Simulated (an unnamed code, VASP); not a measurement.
**CaSe: VASP beside the unnamed code**

```xyz
2
Lattice="0.0000 2.9479 2.9742 2.9479 0.0000 2.9742 2.9479 2.9479 0.0000" Properties=species:S:1:pos:R:3 pbc="T T T"
Ca    0.0000    0.0000    0.0000
Se    2.9479    2.9479    2.9742
```

Change from the starting cell: epitaxial_xy strain -0.7%.

Alike in both runs: task single point; functional r2SCAN; k mesh 8 × 8 × 8; no spin polarisation.

```csv
,VASP,unnamed code
version,VASP 6.6.1,unnamed code
potentials or method,"VASP PAW PBE potentials, release 64 (Ca_sv, Se)","plane waves, PAW"
plane-wave cutoff (eV),520,500
occupations,"gaussian, width 0.01 eV",fixed
valence electrons in the cell,16,26
```

The unnamed code gave:

- gap on the k mesh at the Fermi level (eV): 2.49
- pressure (GPa): 0.6
- traceless stress, the component that is largest in VASP (GPa): -0.59

Question: Which values does VASP return?

Answer: gap on the k mesh at the Fermi level (eV): 2.49; pressure (GPa): 0.9; traceless stress, the component that is largest in VASP (GPa): -0.61.

VASP's potentials were made for PBE, not for r2SCAN. VASP's potentials hold 16 valence electrons a cell and the unnamed code's 26, so a difference there can come from the potentials and not from the codes.

Time and hardware:

|  | VASP | unnamed code |
| --- | --- | --- |
| wall time | not given | 2.4 s |
| run on | 1 core | 4 threads |
| processor | Intel Xeon Platinum 8559C (Emerald Rapids) | Intel Xeon Platinum 8488C (Sapphire Rapids) |
| launch command | `mpirun -np 1 vasp_std > vasp.out` | `dft run input.yaml --threads 4 --pin off --max-ram 5529MiB --backend cpu --events-out ev --progress --plain --runs-dir out` |

Each time is that of a single run on a host shared with other jobs, which can slow it. A time includes anything else that the run computed. The unnamed code was a development build. These times show the scale of the cost.
